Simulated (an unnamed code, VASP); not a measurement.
**One calculation of CdCo2Se3, two programs**

```xyz
6
Lattice="5.0292 0.0000 0.0000 -2.5146 4.3555 0.0000 0.0000 0.0000 5.0040" Properties=species:S:1:pos:R:3 pbc="T T T"
Cd    0.0000    0.0000    2.5020
Co    0.0000    2.9036    2.5020
Co    2.5146    1.4518    2.5020
Se    0.0000    0.0000    0.0000
Se    2.5146    1.4518    0.0000
Se    0.0000    2.9036    0.0000
```

Alike in both runs: functional PBE; k mesh 3 × 3 × 2; occupations gaussian, width 0.15 eV; collinear spin.

The unnamed code relaxed the structure, and its values are those at the end. VASP's run is a single point on that final structure, the one shown.

|  | VASP | unnamed code |
| --- | --- | --- |
| version | VASP 6.6.1 | unnamed code |
| potentials or method | VASP PAW PBE potentials, release 64 (Cd, Co, Se) | scalar-relativistic, plane waves, PAW |
| plane-wave cutoff (eV) | 520 | 420 |
| valence electrons in the cell | 48 | 102 |

|  | VASP | unnamed code | unnamed code less VASP |
| --- | --- | --- | --- |
| gap on the k mesh at the Fermi level (eV) | none | none | - |
| pressure (GPa) | 0.5 | 0.2 | -0.33 |
| net moment per atom (μB) | 0.53 | 0.53 | +0.003 |
| size of the moment on the site where the two differ most (μB) | 0.03 | 0.01 | -0.023 |

Site moments also hang on the region over which each program counts them. A gap of «none» marks a metal or a gap that the smearing closes. VASP's potentials hold 48 valence electrons a cell and the unnamed code's 102, so a difference there can come from the potentials and not from the codes.

The k mesh is coarse, so the values compare programs but aren't converged.

Cost of the runs:

- unnamed code: 185 s of wall time on 1 thread of an Arm Neoverse V1, started by `dft run input.yaml --threads 1 --pin off --max-ram 2560MiB --backend cpu --events-out ev --progress --plain --runs-dir out`.

Each run was timed once on a shared host, so it is rough. The unnamed code's time covers its whole relaxation, of 13 steps. The unnamed code was a development build. These times show the scale of the cost.
